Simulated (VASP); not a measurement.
Wanted: the native input for a VASP 6.6.1 run.

```
Task                   : single point
Functional             : r2SCAN
Potentials or basis    : VASP PAW PBE potentials, release 64 (Cd_sv_GW, O)
Cutoff                 : 770 eV
k mesh                 : 8 × 8 × 8
Occupations            : gaussian, width 0.01 eV
Spin                   : no spin polarisation
Dipole correction      : no
Further INCAR settings : ALGO = Normal; EDIFF = 1e-06; NBANDS = 20
```

The system is CdO.

```
Cd O
1.0
     0.00000    2.38042    2.38042
     2.38042    0.00000    2.38042
     2.38042    2.38042    0.00000
Cd O
1 1
Direct
  0.00000 0.00000 0.00000
  0.50000 0.50000 0.50000
```

The input as run:

POSCAR

```
CdO
1.0
    0.0000000000      2.3804180193      2.3804180193
    2.3804180193      0.0000000000      2.3804180193
    2.3804180193      2.3804180193      0.0000000000
Cd O
1 1
Direct
    0.0000000000      0.0000000000      0.0000000000
    0.5000000000      0.5000000000      0.5000000000
```

INCAR.step1

```
ALGO     = Normal         # electronic algorithm
EDIFF    = 1E-5           # SCF threshold, eV
ENCUT    = 770            # plane-wave cutoff, eV
GGA      = PE             # functional
GGA_COMPAT= F            
ISMEAR   = 0              # smearing method
LASPH    = T              # aspherical terms in the spheres
LCHARG   = F              # write CHGCAR
LREAL    = F              # projectors in reciprocal space
LWAVE    = T              # write WAVECAR
NBANDS   = 20             # bands
NELM     = 120            # most SCF steps
PREC     = Accurate       # precision mode
SIGMA    = 0.01           # smearing width, eV
```

INCAR.step2

```
ALGO     = Normal         # electronic algorithm
EDIFF    = 1E-6           # SCF threshold, eV
ENCUT    = 770            # plane-wave cutoff, eV
GGA_COMPAT= F            
ISIF     = 2              # what is computed and relaxed
ISMEAR   = 0              # smearing method
ISTART   = 1            
LASPH    = T              # aspherical terms in the spheres
LCHARG   = T              # write CHGCAR
LELF     = T              # ELF
LMIXTAU  = T            
LREAL    = F              # projectors in reciprocal space
LVHAR    = T            
LWAVE    = F              # write WAVECAR
METAGGA  = R2SCAN         # meta-GGA
NBANDS   = 20             # bands
NELM     = 120            # most SCF steps
PREC     = Accurate       # precision mode
SIGMA    = 0.01           # smearing width, eV
```

KPOINTS

```
k-points
0
Gamma
  8 8 8
```

Potentials or basis: VASP PAW PBE potentials, release 64 (Cd_sv_GW, O).

The run is started by

```sh
$ cat potpaw_PBE.64/Cd_sv_GW/POTCAR potpaw_PBE.64/O/POTCAR > POTCAR
$ cp INCAR.step1 INCAR
$ mpirun -np 1 vasp_std > vasp.out
$ cp INCAR.step2 INCAR
$ mpirun -np 1 vasp_std > vasp.out
```

It gave:

| Quantity | Value |
| --- | --- |
| Pressure | -5.1 GPa |
| Band gap on the k mesh | 0.03 eV (least direct gap 1.25 eV) |

Caveat: the cell stands under tension; semilocal functionals underestimate gaps, and a narrow one can read as zero; the PAW data sets were made with another functional, which shifts forces and pressure a little.

Wall time 4.5 min on 1 thread of AMD EPYC 7571, with other jobs on the host, peak memory 0.17 GiB.
